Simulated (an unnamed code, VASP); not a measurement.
**One calculation of LiSc12, two programs**

File POSCAR:

```
LiSc12
1.0
    0.0000000000      0.0000000000      5.3221470000
    4.7990580000     -4.7990580000      2.6610730000
    4.7990580000      4.7990580000     -2.6610730000
Li Sc
1 12
Direct
    0.0000000000      0.0000000000      0.0000000000
    0.0000000000      0.3600000000      0.3600000000
    0.3600000000      0.6400000000      0.3600000000
    0.0000000000      0.6400000000      0.6400000000
    0.6400000000      0.3600000000      0.6400000000
    0.5000000000      0.7800000000      0.7800000000
    0.2800000000      0.2200000000      0.7800000000
    0.5000000000      0.2200000000      0.2200000000
    0.7200000000      0.7800000000      0.2200000000
    0.5000000000      0.0000000000      0.5000000000
    0.5000000000      0.5000000000      0.0000000000
    0.0000000000      0.0000000000      0.5000000000
    0.0000000000      0.5000000000      0.0000000000
```

File INCAR.step1:

```
ALGO = Normal ; EDIFF = 1E-4
ENCUT = 520 ; GGA = PE
ISMEAR = -1 ; KPAR = 2
LASPH = True ; LCHARG = False
LREAL = False ; LWAVE = True
NBANDS = 80 ; NELM = 60
PREC = Accurate ; SIGMA = 0.0239
```

The input INCAR.step2:

```
ALGO = Normal ; EDIFF = 1E-7
ENCUT = 520 ; ISIF = 2
ISMEAR = -1 ; ISTART = 1
KPAR = 2 ; LASPH = True
LCHARG = False ; LMIXTAU = True
LREAL = False ; LWAVE = False
METAGGA = R2SCAN ; NBANDS = 80
NELM = 60 ; PREC = Accurate
SIGMA = 0.0239
```

KPOINTS

```
k-points
0
Gamma
  7 7 7
```

Input for the unnamed code:

```yaml
crystal:
  lattice:
    - [0.0, 0.0, 5.322147]
    - [4.799058, -4.799058, 2.661073]
    - [4.799058, 4.799058, -2.661073]
  atoms:
    - { symbol: Li, position: [0.0, 0.0, 0.0] }
    - { symbol: Sc, position: [0.0, 0.36, 0.36] }
    - { symbol: Sc, position: [0.36, 0.64, 0.36] }
    - { symbol: Sc, position: [0.0, 0.64, 0.64] }
    - { symbol: Sc, position: [0.64, 0.36, 0.64] }
    - { symbol: Sc, position: [0.5, 0.78, 0.78] }
    - { symbol: Sc, position: [0.28, 0.22, 0.78] }
    - { symbol: Sc, position: [0.5, 0.22, 0.22] }
    - { symbol: Sc, position: [0.72, 0.78, 0.22] }
    - { symbol: Sc, position: [0.5, 0.0, 0.5] }
    - { symbol: Sc, position: [0.5, 0.5, 0.0] }
    - { symbol: Sc, position: [0.0, 0.0, 0.5] }
    - { symbol: Sc, position: [0.0, 0.5, 0.0] }
  symmetry: { tolerance: 0.0003 }
kpoints:
  mp_grid: { grid: [7, 7, 7], shift: [0, 0, 0] }
  band_path:
    path:
      - [0.0, 0.0, 0.0]
      - [0.0, 0.0, 0.5]
      - [0.0, 0.5, 0.5]
      - [0.0, 0.0, 0.0]
      - [0.65373464, 0.32686732, -0.32686732]
      - [0.34626536, 0.67313268, 0.32686732]
      - [0.0, 0.5, 0.5]
      - [0.0, 0.0, 0.5]
      - [0.5, 0.25, 0.25]
      - [0.5, 0.5, 0.0]
      - [0.0, 0.0, 0.0]
    npoints: 6
magnetization:
  spin_polarized: false
scf:
  occupations: { method: fermi_dirac, width: 0.0239 }
  lower_state_search: "off"
  max_iter: 200
hamiltonian:
  pseudopotentials: { kind: paw }
  xc: r2scan
basis:
  ecutwfc: 500
  fft_grid_basis: typed
output:
  forces: true
  stress: true
  eigenvalues: true
  bader: true
  populations: true
  elf: true
  write_potential: true
  volumetric_format: npy
  dos:
    e_range: [-12, 8]
    de: 0.05
    projected: { site_lists: { Li: [Li], Sc: [Sc] } }
checkpoint:
  read: saved_state
```

Alike in both runs: task single point; functional r2SCAN; k mesh 7 × 7 × 7; occupations fermi-dirac, width 0.0239 eV; no spin polarisation.

```csv
,VASP,unnamed code
version,VASP 6.6.1,unnamed code
potentials or method,"VASP PAW PBE potentials, release 64 (Li_sv, Sc_sv)",PAW plane waves
plane-wave cutoff (eV),520,500
valence electrons in the cell,135,135
```

VASP gave:

| Quantity | Value |
| --- | --- |
| rms of the force components (eV/Å) | 0.338 |

Estimate the unnamed code's values.

rms of the force components (eV/Å): 0.331.

VASP's potentials were made for PBE, not for r2SCAN. Atom by atom the forces differ by 0.013 eV/Å (rms over components).

Noted on VASP's run: the cutoff is under 1.25 times that of the potentials, so the pressure is a little rough.
